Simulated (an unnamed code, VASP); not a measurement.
Two plane-wave programs on SnO

INCAR

```
SYSTEM = SnO
PREC     = Accurate       ! precision mode
ENCUT    = 520            ! plane-wave cutoff, eV
EDIFF    = 1E-6           ! SCF threshold, eV
ISMEAR   = 0              ! smearing method
SIGMA    = 0.05           ! smearing width, eV
LREAL    = .False.        ! projectors in reciprocal space
LASPH    = .True.         ! aspherical terms in the spheres
NELM     = 120            ! most SCF steps
ALGO     = Normal         ! electronic algorithm
ISIF     = 2              ! what is computed and relaxed
LWAVE    = .False.        ! write WAVECAR
LCHARG   = .True.         ! write CHGCAR
LDIPOL   = .True.       
IDIPOL   = 3            
DIPOL    = 0.5 0.5 0.415
GGA      = PE             ! functional
IVDW     = 12             ! dispersion correction
LELF     = .True.         ! ELF
LVHAR    = .True.       
LVACPOTAV= .True.       
NBANDS   = 50             ! bands
GGA_COMPAT= .False.      
NELMDL   = -8
```

File KPOINTS:

```
Automatic mesh
0
Gamma
  7 7 1
  0 0 0
```

File POSCAR:

```
SnO
1.0
    3.8201715376      0.0000000000      0.0000000000
    0.0000000000      3.8201715376      0.0000000000
    0.0000000000      0.0000000000     22.2260699824
Sn O
4 4
Direct
    0.5000000000      0.0000000000      0.2024649434
    0.0000000000      0.5000000000      0.3087831091
    0.3750000000      0.8750000000      0.5202464943
    0.8750000000      0.3750000000      0.6265646600
    0.0000000000      0.0000000000      0.2556240262
    0.5000000000      0.5000000000      0.2556240262
    0.8750000000      0.8750000000      0.5734055772
    0.3750000000      0.3750000000      0.5734055772
```

Input for the unnamed code:

```yaml
crystal:
  lattice:
    - [3.8201715376, 0.0, 0.0]
    - [0.0, 3.8201715376, 0.0]
    - [0.0, 0.0, 22.2260699824]
  atoms:
    - { symbol: Sn, position: [0.5, 0.0, 0.2024649434] }
    - { symbol: O, position: [0.0, 0.0, 0.2556240262] }
    - { symbol: O, position: [0.5, 0.5, 0.2556240262] }
    - { symbol: Sn, position: [0.0, 0.5, 0.3087831091] }
    - { symbol: Sn, position: [0.375, 0.875, 0.5202464943] }
    - { symbol: O, position: [0.875, 0.875, 0.5734055772] }
    - { symbol: O, position: [0.375, 0.375, 0.5734055772] }
    - { symbol: Sn, position: [0.875, 0.375, 0.62656466] }
basis:
  ecutwfc: 420
kpoints:
  mp_grid: { grid: [7, 7, 1] }
hamiltonian:
  xc: pbe
  pseudopotentials: { kind: paw, paw: { folder: soft_1 } }
  dispersion: d3bj
scf:
  occupations: { method: gaussian, width: 0.05 }
output:
  forces: true
  eigenvalues: true
  write_density: true
  write_potential: true
  elf: true
  volumetric_format: npy
efield:
  axis: 3
  dipole_correction: true
  ramp_width: 0.04
```

Alike in both runs: task single point; functional PBE; dispersion D3(BJ); k mesh 7 × 7 × 1; occupations gaussian, width 0.05 eV; no spin polarisation.

|  | VASP | unnamed code |
| --- | --- | --- |
| version | VASP 6.6.1 | unnamed code |
| potentials or method | VASP PAW PBE potentials, release 64 (Sn_d, O) | scalar-relativistic, plane waves, PAW |
| plane-wave cutoff (eV) | 520 | 420 |
| valence electrons in the cell | 80 | 80 |

The unnamed code gave:

```
gap on the k mesh at the Fermi level (eV) : 2.70
least direct gap on the mesh (eV)         : 2.72
rms of the force components (eV/Å)        : 0.019
```

Q: What did VASP give for the same quantities?

A: gap on the k mesh at the Fermi level (eV): 2.66; least direct gap on the mesh (eV): 2.68; rms of the force components (eV/Å): 0.053.

The unnamed code's warnings: xc potential rough in thin density.

Time and hardware:

- unnamed code: 32 s of wall time on 2 threads of an Arm Neoverse N1, started by `dft run input.yaml --threads 2 --pin off --max-ram 6144MiB --backend cpu --events-out ev --progress --plain --runs-dir out`.

Each time is that of a single run on a host shared with other jobs, which can slow it. A time includes anything else that the run computed. The unnamed code was a development build.
